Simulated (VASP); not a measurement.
Here is a VASP 6.6.1 calculation.

File INCAR:

```
SYSTEM = KEuCu3
PREC = Accurate ; ENCUT = 520
EDIFF = 1E-6 ; ISMEAR = 0
SIGMA = 0.1 ; LREAL = .False.
LASPH = .True. ; NELM = 150
ALGO = Normal ; ISIF = 2
LWAVE = .False. ; LCHARG = .False.
ISPIN = 2 ; MAGMOM = 0 7.6 0 0 0
LORBIT = 11 ; LMAXMIX = 6
GGA = PE ; NBANDS = 42
```

The input KPOINTS:

```
Automatic mesh
0
Gamma
  8 8 8
  0 0 0
```

POSCAR

```
KEuCu3
1.0
    5.3131219822      0.0000000000      0.0000000000
    0.0000000000      5.3131219822      0.0000000000
    0.0000000000      0.0000000000      5.3131219822
K Eu Cu
1 1 3
Direct
    0.5000000000      0.5000000000      0.5000000000
    0.0000000000      0.0000000000      0.0000000000
    0.0000000000      0.5000000000      0.5000000000
    0.5000000000      0.5000000000      0.0000000000
    0.5000000000      0.0000000000      0.5000000000
```

Potentials or basis: VASP PAW PBE potentials, release 64 (K_sv, Eu, Cu).

Command:

```bash
$ cat potpaw_PBE.64/K_sv/POTCAR potpaw_PBE.64/Eu/POTCAR potpaw_PBE.64/Cu/POTCAR > POTCAR
$ mpirun -np 1 vasp_std > vasp.out
```

(1) Estimate the net moment.

(2) What does it give for the pressure?

(3) What does it give for the site moments?

Results:

(1) 6.95 μB per cell.

(2) 0.0 GPa.

(3) K -0.00; Eu +6.63; Cu -0.02 μB.

Timing: the PBE single point behind this (5 atoms in its input) needed 8.8 min of wall time on one MPI rank of Intel Xeon Platinum 8488C (Sapphire Rapids). The host was shared with other jobs.
